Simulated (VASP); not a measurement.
Write the native input for VASP 6.6.1 that does the following.

| Property | Result |
| --- | --- |
| Task | single point |
| Functional | PBE |
| Potentials or basis | VASP PAW PBE potentials, release 64 (H) |
| Cutoff | 520 eV |
| k mesh | 1 × 1 × 1 |
| Occupations | fermi-dirac, width 0.02 eV |
| Spin | no spin polarisation |
| Dipole correction | no |
| Further INCAR settings | LREAL = Auto; ALGO = Normal; EDIFF = 1e-06; NBANDS = 30 |

The structure of H lies in POSCAR:

```
H
1.0
    7.3434200000      0.0000000000      0.0000000000
    0.0000000000      7.3434200000      0.0000000000
    0.0000000000      0.0000000000      7.3434200000
H
24
Direct
    0.2982303084      0.0946543767      0.5520347976
    0.2802863593      0.1277825575      0.4577335239
    0.5286889825      0.6873743247      0.9527664026
    0.4317399369      0.7202171331      0.9547972669
    0.9515353384      0.0639519767      0.4360830784
    0.9706184736      0.0547863637      0.3359167328
    0.5088844784      0.0356589852      0.7639196890
    0.5414583401      0.1209803356      0.7172703954
    0.6935966561      0.3977964956      0.1160019891
    0.7901203969      0.3873293635      0.0829061634
    0.1582424478      0.7716312213      0.5791958388
    0.1492201620      0.7928935866      0.4796190130
    0.8448956301      0.4664810656      0.7230065898
    0.7579330331      0.4655936838      0.6684048426
    0.5983055784      0.2361400355      0.4319308000
    0.5302680756      0.2963626874      0.3848826997
    0.8831955328      0.7390259271      0.1585968938
    0.8816740662      0.7364578749      0.0567845239
    0.7081485623      0.9716457126      0.2576477178
    0.6213854101      0.9190496509      0.2506627705
    0.3130005858      0.4190461605      0.8157376532
    0.3517566845      0.3934572597      0.9068947630
    0.7756885399      0.8657993543      0.5989659021
    0.8444438208      0.8318216675      0.6667996527
```

The input as run:

INCAR

```
ALGO     = Normal         # electronic algorithm
EDIFF    = 1E-6           # SCF threshold, eV
ENCUT    = 520            # plane-wave cutoff, eV
GGA      = PE             # functional
ISIF     = 2              # what is computed and relaxed
ISMEAR   = -1             # smearing method
LASPH    = T              # aspherical terms in the spheres
LCHARG   = F              # write CHGCAR
LREAL    = Auto         
LWAVE    = F              # write WAVECAR
NBANDS   = 30             # bands
NELM     = 100            # most SCF steps
PREC     = Accurate       # precision mode
SIGMA    = 0.02           # smearing width, eV
```

KPOINTS

```
k-points
0
Gamma
  1 1 1
```

Potentials or basis: VASP PAW PBE potentials, release 64 (H).

Run with:

```console
$ cat potpaw_PBE.64/H/POTCAR > POTCAR
$ mpirun -np 1 vasp_gam > vasp.out
```

It gave:

| Item | Value |
| --- | --- |
| Pressure | 0.4 GPa |
| Largest force | 0.192 eV/Å |

Caveat: the k points lie up to 0.86 Å⁻¹ apart, too coarse for converged energies, forces and pressures.

Run time: 16 s on 1 thread of Intel(R) Xeon(R) 6975P-C (Granite Rapids), on a shared host, peak memory 0.37 GiB.
